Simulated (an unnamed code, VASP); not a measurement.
# Rb: VASP beside the unnamed code

File INCAR:

```
SYSTEM = Rb
PREC = Accurate
ENCUT = 520
EDIFF = 1E-6
ISMEAR = 0
SIGMA = 0.15
LREAL = .FALSE.
LASPH = .TRUE.
NELM = 100
ALGO = Fast
ISIF = 2
LWAVE = .FALSE.
LCHARG = .TRUE.
GGA = PS
LELF = .TRUE.
LVHAR = .TRUE.
NBANDS = 10
```

KPOINTS

```
regular mesh
0
G
  14 14 14
  0 0 0
```

Contents of POSCAR:

```
Rb
1.0
   -2.8444431333      2.8444431333      2.7306654079
    2.8444431333     -2.8444431333      2.7306654079
    2.8444431333      2.8444431333     -2.7306654079
Rb
1
Direct
    0.0000000000      0.0000000000      0.0000000000
```

Input for the unnamed code:

```yaml
crystal:
  lattice:
    - [-2.8444431333, 2.8444431333, 2.7306654079]
    - [2.8444431333, -2.8444431333, 2.7306654079]
    - [2.8444431333, 2.8444431333, -2.7306654079]
  atoms:
    - { symbol: Rb, position: [0.0, 0.0, 0.0] }
basis:
  ecutwfc: 420
kpoints:
  mp_grid: { grid: [14, 14, 14] }
hamiltonian:
  xc: pbesol
scf:
  occupations: { method: gaussian, width: 0.15 }
output:
  forces: true
  stress: true
  eigenvalues: true
```

Alike in both runs: task single point; functional PBEsol; k mesh 14 × 14 × 14; occupations gaussian, width 0.15 eV; no spin polarisation.

```csv
,VASP,unnamed code
version,VASP 6.6.1,unnamed code
potentials or method,"VASP PAW PBE potentials, release 64 (Rb_sv)","scalar-relativistic, plane waves, PAW"
plane-wave cutoff (eV),520,420
valence electrons in the cell,9,9
```

```csv
,VASP,unnamed code,unnamed code less VASP
gap on the k mesh at the Fermi level (eV),none,none,-
pressure (GPa),-0.1,-0.1,0.00
```

VASP's potentials were made for PBE, not for PBEsol. A gap of «none» marks a metal or a gap that the smearing closes.

Cost of the runs:

- unnamed code: 12 s of wall time on 1 thread of an Arm Neoverse V1, started by `dft run input.yaml --threads 1 --pin off --max-ram 2560MiB --backend cpu --events-out ev --progress --plain --runs-dir out`.

Each run was timed once on a host shared with other jobs, which can slow it. A run may also have computed things that aren't shown. The unnamed code was a development build.
